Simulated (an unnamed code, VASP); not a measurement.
## Two plane-wave programs on TiO2

```xyz
6
Lattice="4.5667 0.0000 0.0000 0.0000 4.5667 0.0000 0.0000 0.0000 2.9343" Properties=species:S:1:pos:R:3 pbc="T T T"
Ti    0.0000    0.0000    0.0000
Ti    2.2834    2.2834    1.4672
O     1.3878    1.3878    0.0000
O     0.8955    3.6712    1.4672
O     3.1789    3.1789    0.0000
O     3.6712    0.8955    1.4672
```

Alike in both runs: functional r2SCAN; k mesh 6 × 6 × 10; occupations fermi-dirac, width 0.02 eV; no spin polarisation.

The unnamed code relaxed the structure, and its values are those at the end. VASP's run is a single point on that final structure, the one shown.

|  | VASP | unnamed code |
| --- | --- | --- |
| version | VASP 6.6.1 | unnamed code |
| potentials or method | VASP PAW PBE potentials, release 64 (Ti_sv, O) | PAW plane waves |
| plane-wave cutoff (eV) | 520 | 500 |
| valence electrons in the cell | 48 | 48 |

```tsv
	VASP	unnamed code	unnamed code less VASP
gap on the k mesh at the Fermi level (eV)	2.25	2.25	-0.002
pressure (GPa)	6.3	5.1	-1.21
rms of the force components (eV/Å)	0.014	0.000	-0.0140
```

VASP's potentials were made for PBE, not for r2SCAN. The unnamed code's warnings: stress scf threshold loose.

Cost of the runs:

- unnamed code: 28 s of wall time on 2 threads of an Intel Xeon 6975P-C (Granite Rapids), started by `dft run input.yaml --threads 2 --pin off --max-ram 5120MiB --backend cpu --events-out ev --progress --plain --runs-dir out`.

Each time is that of a single run on a shared host, so it is rough. The unnamed code's time covers its whole relaxation, of 4 steps. The unnamed code was a development build. These times show the scale of the cost.
